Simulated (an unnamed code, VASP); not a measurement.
One calculation of OsRu2, two programs

INCAR

```
  ALGO = Normal
  EDIFF = 1E-6
  EDIFFG = -0.04
  ENCUT = 600
  GGA = PE
  IBRION = 2
  ISIF = 3
  ISMEAR = 0
  LASPH = T
  LCHARG = F
  LREAL = F
  LWAVE = F
  NELM = 60
  NSW = 90
  PREC = Accurate
  SIGMA = 0.1
```

File KPOINTS:

```
k-points
0
Gamma
  6 6 6
```

Contents of POSCAR:

```
OsRu2
1.0
    4.1617862084      0.0000000000      0.0000000000
   -2.0808931042      3.6042125816      0.0000000000
    0.0000000000      0.0000000000      2.6456081657
Ru Os
2 1
Direct
    0.3333333333      0.6666666667      0.5000000000
    0.6666666667      0.3333333333      0.5000000000
    0.0000000000      0.0000000000      0.0000000000
```

Input for the unnamed code:

```yaml
crystal:
  lattice:
    - [4.1617862084, 0.0, 0.0]
    - [-2.0808931042, 3.6042125816, 0.0]
    - [0.0, 0.0, 2.6456081657]
  atoms:
    - { symbol: Ru, position: [0.3333333333, 0.6666666667, 0.5] }
    - { symbol: Ru, position: [0.6666666667, 0.3333333333, 0.5] }
    - { symbol: Os, position: [0.0, 0.0, 0.0] }
basis:
  ecutwfc: 420
kpoints:
  mp_grid: { grid: [6, 6, 6] }
hamiltonian:
  xc: pbe
scf:
  occupations: { method: gaussian, width: 0.1 }
  lower_state_search: "off"
output:
  forces: true
  stress: true
  eigenvalues: true
relax:
  adjacent_minimum: "off"
  f_tol: 0.04
  max_steps: 70
  cell: { stress_tol: 0.4 }
```

Alike in both runs: task relaxation of cell and atoms; functional PBE; k mesh 6 × 6 × 6; occupations gaussian, width 0.1 eV; no spin polarisation.

|  | VASP | unnamed code |
| --- | --- | --- |
| version | VASP 6.6.1 | unnamed code |
| potentials or method | VASP PAW PBE potentials, release 64 (Ru_pv, Os) | scalar-relativistic, plane waves, PAW |
| plane-wave cutoff (eV) | 600 | 420 |
| valence electrons in the cell | 36 | 48 |

```csv
,VASP,unnamed code,unnamed code less VASP
"gap on the k mesh at the Fermi level, each at its own relaxed structure (eV)",none,none,-
relaxed volume (Å³/atom),14.23,14.22,-0.010
relaxed length of the cell vector where the two differ most in proportion (Å),4.271,4.270,-0.0016
```

A gap of «none» marks a metal or a gap that the smearing closes. VASP's potentials hold 36 valence electrons a cell and the unnamed code's 48, so a difference there can come from the potentials and not from the codes.

The k mesh is coarse, so the values compare programs but aren't converged. Neither program's run includes spin-orbit coupling.

How long it took:

- unnamed code: 12 s of wall time on 1 thread of an Arm Neoverse V1, started by `dft run input.yaml --threads 1 --pin off --max-ram 2560MiB --backend cpu --events-out ev --progress --plain --runs-dir out`.

Each time is that of a single run on a host shared with other jobs, which can slow it. The unnamed code's time covers its whole relaxation, of 6 steps. The unnamed code was a development build.
